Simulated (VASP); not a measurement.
# MgO (Fm-3m) in VASP: vibrations by perturbation theory with LDA

Aim: the vibrations by perturbation theory of MgO with LDA.

All numbers are computed with VASP 6.6.1; they aren't measurements. Logs are shortened: lines on timing, memory, paths and dates and some standing lists are left out, and cuts for length are marked.

### 1 The cell of the first run

Symmetry: Fm-3m, No. 225, cubic system. Conventional cell: a = 4.217 Å, b = 4.217 Å, c = 4.217 Å, α = 90.00°, β = 90.00°, γ = 90.00°. Within 2.8 Å of Mg (site symmetry m-3m) lie 6 O at 2.11 Å. Within 2.8 Å of O (site symmetry m-3m) lie 6 Mg at 2.11 Å.

### 2 Vibrations by perturbation theory, LDA

INCAR reads:

```
SYSTEM = MgO
ALGO = Normal ; EDIFF = 1E-8
ENCUT = 600 ; GGA_COMPAT = .FALSE.
IBRION = 8 ; ISIF = 2
ISMEAR = 0 ; LASPH = .TRUE.
LCHARG = .TRUE. ; LREAL = .FALSE.
LWAVE = .FALSE. ; NBANDS = 11
NELM = 120 ; NSW = 1
PREC = Accurate ; SIGMA = 0.01
```

KPOINTS reads:

```
k-points
0
G
  8 8 8
  0 0 0
```

POSCAR reads:

```
MgO
1.0
    0.0000000000      2.1085000000      2.1085000000
    2.1085000000      0.0000000000      2.1085000000
    2.1085000000      2.1085000000      0.0000000000
Mg O
1 1
Direct
    0.0000000000      0.0000000000      0.0000000000
    0.5000000000      0.5000000000      0.5000000000
```

Potentials or basis: VASP PAW LDA potentials, release 64 (Mg, O).

Launch:

```bash
$ cat potpaw_LDA.64/Mg/POTCAR potpaw_LDA.64/O/POTCAR > POTCAR
$ mpirun -np 1 vasp_std > vasp.out
```

OUTCAR:

```text
SYSTEM = MgO
   EDIFF = 1E-8
   ENCUT = 600
   IBRION = 8
   ISIF = 2
   ISMEAR = 0
   LASPH = .TRUE.
   LREAL = .FALSE.
   NELM = 120
   NSW = 1
   PREC = Accurate

 ion  position               nearest neighbor table
   1  0.000  0.000  0.000-   2 2.11   2 2.11   2 2.11   2 2.11   2 2.11   2 2.11
   2  0.500  0.500  0.500-   1 2.11   1 2.11   1 2.11   1 2.11   1 2.11   1 2.11

  LATTYP: Found a face centered cubic cell.
 ALAT       =     4.2170000000

  Lattice vectors:

 A1 = (   0.0000000000,   2.1085000000,   2.1085000000)
 A2 = (   2.1085000000,   0.0000000000,   2.1085000000)
 A3 = (   2.1085000000,   2.1085000000,   0.0000000000)

Analysis of symmetry for initial positions (statically):
=====================================================================
 Subroutine PRICEL returns:
 Original cell was already a primitive cell.

 Routine SETGRP: Setting up the symmetry group for a
 face centered cubic supercell.

 Subroutine GETGRP returns: Found 48 space group operations
 (whereof 48 operations were pure point group operations)
 out of a pool of 48 trial point group operations.

The static configuration has the point symmetry O_h .

Analysis of symmetry for dynamics (positions and initial velocities):
=====================================================================
 Subroutine PRICEL returns:
 Original cell was already a primitive cell.

 Routine SETGRP: Setting up the symmetry group for a
 face centered cubic supercell.

 Subroutine GETGRP returns: Found 48 space group operations
 (whereof 48 operations were pure point group operations)
 out of a pool of 48 trial point group operations.

The dynamic configuration has the point symmetry O_h .

 Subroutine INISYM returns: Found 48 space group operations
 (whereof 48 operations are pure point group operations),
 and found     1 'primitive' translations

----------------------------------------------------------------------------------------

                                     Primitive cell

  volume of cell :      18.7478

  direct lattice vectors                    reciprocal lattice vectors
     0.000000000  2.108500000  2.108500000    -0.237135404  0.237135404  0.237135404
     2.108500000  0.000000000  2.108500000     0.237135404 -0.237135404  0.237135404
     2.108500000  2.108500000  0.000000000     0.237135404  0.237135404 -0.237135404

  length of vectors
     2.981869296  2.981869296  2.981869296     0.410730569  0.410730569  0.410730569

  position of ions in fractional coordinates (direct lattice)
     0.000000000  0.000000000  0.000000000
     0.500000000  0.500000000  0.500000000

  ion indices of the primitive-cell ions
   primitive index   ion index
                 1           1
                 2           2

----------------------------------------------------------------------------------------

 KPOINTS: k-points

Automatic generation of k-mesh.
 Grid dimensions read from file:
 generate k-points for:    8    8    8

 Generating k-lattice:

  Cartesian coordinates                     Fractional coordinates (reciprocal lattice)
    -0.029641926  0.029641926  0.029641926     0.125000000  0.000000000  0.000000000
     0.029641926 -0.029641926  0.029641926     0.000000000  0.125000000  0.000000000
     0.029641926  0.029641926 -0.029641926     0.000000000  0.000000000  0.125000000

  Length of vectors
     0.051341321  0.051341321  0.051341321

  Shift w.r.t. Gamma in fractional coordinates (k-lattice)
     0.000000000  0.000000000  0.000000000

 Subroutine IBZKPT returns following result:
 ===========================================

 Found     29 irreducible k-points:

 Following reciprocal coordinates:
            Coordinates               Weight
  0.000000  0.000000  0.000000      1.000000
  0.125000  0.000000  0.000000      8.000000
  0.250000  0.000000  0.000000      8.000000
  0.375000  0.000000  0.000000      8.000000
  0.500000  0.000000  0.000000      4.000000
  0.125000  0.125000  0.000000      6.000000
[... 16 lines left out ...]
  0.500000  0.250000  0.125000     48.000000
 -0.375000  0.250000  0.125000     24.000000
 [... further k-points ...]
   k-points           NKPTS =     29   k-points in BZ     NKDIM =     29   number of bands    NBANDS=     11
   number of dos      NEDOS =    301   number of ions     NIONS =      2
   total plane-waves  NPLWV =  13824
   dimension x,y,z NGX =    24 NGY =   24 NGZ =   24
   dimension x,y,z NGXF=    48 NGYF=   48 NGZF=   48
   ions per type =               1   1
   NGX,Y,Z   is equivalent  to a cutoff of  13.38, 13.38, 13.38 a.u.
   NGXF,Y,Z  is equivalent  to a cutoff of  26.76, 26.76, 26.76 a.u.
 SYSTEM =  MgO
   PREC   = accura    normal or accurate (medium, high low for compatibility)
   ISTART =      0    job   : 0-new  1-cont  2-samecut
   ICHARG =      2    charge: 1-file 2-atom 10-const
   ISPIN  =      1    spin polarized calculation?
   LNONCOLLINEAR =      F non collinear calculations
   LSORBIT =      F    spin-orbit coupling
   LASPH  =      T    aspherical Exc in radial PAW
   ENCUT  =  600.0 eV  44.10 Ry    6.64 a.u.   5.96  5.96  5.96*2*pi/ulx,y,z
   NELM   =    120;   NELMIN=  2; NELMDL= -5     # of ELM steps
   EDIFF  = 0.1E-07   stopping-criterion for ELM
   LREAL  =      F    real-space projection
   EDIFFG = 0.1E-06   stopping-criterion for IOM
   NSW    =      1    number of steps for IOM
   IBRION =      8    ionic relax: 0-MD 1-quasi-New 2-CG
   NFREE  =      0    steps in history (QN), initial steepest desc. (CG)
   ISIF   =      2    stress and relaxation
   ISYM   =      2    0-nonsym 1-usesym 2-fastsym
   POTIM  = 0.5000    time-step for ionic-motion
   TEBEG  =    0.0;   TEEND  =   0.0 temperature during run
   PSTRESS=    0.0 pullay stress
   NELECT =       8.0000    total number of electrons
   NUPDOWN=      -1.0000    fix difference up-down
   EMIN   =  10.00;   EMAX   =-10.00  energy-range for DOS
   EFERMI =   0.00;   METHOD = LEGACY
   ISMEAR =     0;   SIGMA  =   0.01  broadening in eV -4-tet -1-fermi 0-gaus
   EFERMI_NEDOS =   21; number of points for ismear=-14 and -15
   IALGO  =     38    algorithm
   IMIX   =      4    mixing-type and parameters
     AMIX     =   0.40;   BMIX     =  1.00
     AMIX_MAG =   1.60;   BMIX_MAG =  1.00
  volume/ion in A,a.u.               =       9.37        63.26
  Fermi-wavevector in a.u.,A,eV,Ry     =   1.232503  2.329092 20.668107  1.519063
  Thomas-Fermi vector in A             =   2.367270
   LORBIT       =      0    0 simple, 1 ext, 2 COOP (PROOUT), +10 PAW based schemes
   GGA     = CA    functional components
   LHFCALC =     F    Hartree Fock is set to
   AEXX    =    0.0000 exact exchange contribution
   IVDW    =     0    specifies the selected vdW correction
   LEPSILON=     F    determine dielectric tensor
   LRPA    =     F    only Hartree local field effects (RPA)
 non-spin polarized calculation
 Gauss-broadening in eV      SIGMA  =   0.01
  energy-cutoff  :      600.00
  volume of cell :       18.75
 maximum number of plane-waves:       638
   NGX = 11   NGY = 11   NGZ = 11

--------------------------------------- Ionic step        1  -------------------------------------------

 number of electron       8.0000005 magnetization

 Free energy of the ion-electron system (eV)
  ---------------------------------------------------
  ext. energy  EPLUGINS =         0.00000000
  ---------------------------------------------------
  free energy    TOTEN  =       -13.42485428 eV

  energy without entropy =      -13.42485428  energy(sigma->0) =      -13.42485428

 E-fermi :   2.9151     XC(G=0): -11.5747

 val. band max:        2.8518172486   @ k =   0.0000   0.0000   0.0000
 cond. band min:       7.4752192928   @ k =   0.0000   0.0000   0.0000
 fundamental gap:      4.6234020442
 Fermi energy:         2.9150944129

 k-point     1 :       0.0000    0.0000    0.0000
  band No.  band energies     occupation
      1     -14.1310      2.00000
      2       2.8518      2.00000
      3       2.8518      2.00000
      4       2.8518      2.00000
      5       7.4752      0.00000
      6      18.3601      0.00000
      7      18.3601      0.00000
      8      18.3601      0.00000
      9      22.3756      0.00000
     10      24.0144      0.00000
     11      24.0144      0.00000
[... 309 lines left out ...]
 k-point    24 :      -0.3750    0.2500    0.1250
  band No.  band energies     occupation
      1     -12.6311      2.00000
      2      -1.2083      2.00000
      3       0.8875      2.00000
      4       1.8503      2.00000
      5      12.3285      0.00000
      6      14.8149      0.00000
      7      16.0113      0.00000
      8      19.3955      0.00000
      9      23.0643      0.00000
     10      24.5424      0.00000
     11      28.5836      0.00000

 [... further k-points ...]
[... 5 lines left out ...]
  --------------------------------------------------------------------------------------
  -------------------------------------------------------------------------------------
  Total       -0.9928004     -0.9928004     -0.9928004      0.0000000      0.0000000      0.0000000
  in kB      -84.8441145    -84.8441145    -84.8441145      0.0000000      0.0000000      0.0000000
  external PRESSURE =     -84.8441145 kB  Pullay stress =       0.0000000 kB

 VOLUME and BASIS-vectors are now :
 -----------------------------------------------------------------------------
  energy-cutoff  :      600.00
  volume of cell :       18.75
      direct lattice vectors                 reciprocal lattice vectors
     0.000000000  2.108500000  2.108500000    -0.237135404  0.237135404  0.237135404
     2.108500000  0.000000000  2.108500000     0.237135404 -0.237135404  0.237135404
     2.108500000  2.108500000  0.000000000     0.237135404  0.237135404 -0.237135404

 POSITION                                       TOTAL-FORCE (eV/Angst)
 -----------------------------------------------------------------------------------
      0.00000      0.00000      0.00000        -0.000000     -0.000000      0.000000
      2.10850      2.10850      2.10850         0.000000      0.000000      0.000000
 -----------------------------------------------------------------------------------
    total drift:                               -0.000000     -0.000000      0.000000

  FREE ENERGIE OF THE ION-ELECTRON SYSTEM (eV)
  ---------------------------------------------------
  free  energy   TOTEN  =       -13.4248542758 eV

  energy  without entropy=      -13.4248542758  energy(sigma->0) =      -13.42485428

[... ionic steps 2 to 3 ...]

--------------------------------------- Ionic step        4  -------------------------------------------

------------------------ aborting loop because EDIFF is reached ----------------------------------------

[... ionic steps 5 to 6 ...]

--------------------------------------- Ionic step        7  -------------------------------------------

 Free energy of the ion-electron system (eV)
  ---------------------------------------------------
  ---------------------------------------------------
  free energy    TOTEN  =        -0.35295298 eV

  energy without entropy =       -0.35295298

------------------------ aborting loop because EDIFF is reached ----------------------------------------

 INTERNAL STRAIN TENSOR  FOR ION    2  DIRECTION 1   (eV/Angst):
 -----------------------------------------------------------------------------
    -0.00550  0.00000  0.00000
    -0.00000  0.00717 -0.00000
     0.00000 -0.00000  0.00717

 INTERNAL STRAIN TENSOR FOR ION    2 for displacements in x,y,z  (eV/Angst):
          X           Y           Z          XY          YZ          ZX
  --------------------------------------------------------------------------------
  x     0.00000     0.00000     0.00000     0.00000     0.00000     0.00000
  y     0.00000     0.00000     0.00000     0.00000     0.00000     0.00000
  z     0.00000     0.00000     0.00000     0.00000     0.00000     0.00000

 SECOND DERIVATIVES (NOT SYMMETRIZED)
 ------------------------------------
               1X          1Y          1Z          2X          2Y          2Z
  1X    -4.971103    0.000000    0.000000    4.971103    0.000000    0.000000
  1Y     0.000000   -4.971103    0.000000    0.000000    4.971103    0.000000
  1Z     0.000000    0.000000   -4.971103    0.000000    0.000000    4.971103
  2X     4.995844    0.000000    0.000000   -4.995844    0.000000    0.000000
  2Y     0.000000    4.995844    0.000000    0.000000   -4.995844    0.000000
  2Z     0.000000    0.000000    4.995844    0.000000    0.000000   -4.995844

 Eigenvectors and eigenvalues of the dynamical matrix
 ----------------------------------------------------

   1 f  =   11.238279 THz    70.612188 2PiTHz  374.868630 cm-1    46.477766 meV
             X         Y         Z           dx          dy          dz
      0.000000  0.000000  0.000000    -0.629115    0.000000    0.000000
      2.108500  2.108500  2.108500     0.777312    0.000000    0.000000
[... 21 lines left out ...]
   6 f/i=    0.013642 THz     0.085715 2PiTHz    0.455049 cm-1     0.056419 meV
             X         Y         Z           dx          dy          dz
      0.000000  0.000000  0.000000    -0.777312    0.000000    0.000000
      2.108500  2.108500  2.108500    -0.629115    0.000000    0.000000

--------------------------------------------------------------------------------------------------------

 ELASTIC MODULI CONTR FROM IONIC RELAXATION (kBar)
 Direction    XX          YY          ZZ          XY          YZ          ZX
 --------------------------------------------------------------------------------
 XX           0.0000      0.0000      0.0000      0.0000      0.0000      0.0000
 YY           0.0000      0.0000      0.0000      0.0000      0.0000      0.0000
 ZZ           0.0000      0.0000      0.0000      0.0000      0.0000      0.0000
 XY           0.0000      0.0000      0.0000      0.0000      0.0000      0.0000
 YZ           0.0000      0.0000      0.0000      0.0000      0.0000      0.0000
 ZX           0.0000      0.0000      0.0000      0.0000      0.0000      0.0000
 --------------------------------------------------------------------------------
```

Wall time 34 s (1 thread of Intel Xeon 8481C, shared host); peak memory 0.17 GiB.

What came out:

```yaml
Highest_phonon_frequency_at_Γ_LO-TO_splitting_left_out: 375 cm⁻¹
```

Phonon frequencies in cm⁻¹ (negative: imaginary):
```csv
q point,frequencies
"(0.000, 0.000, 0.000)",0 0 0 375 375 375
```

Caveat: the cell stands under pressure or tension, which shifts response properties.
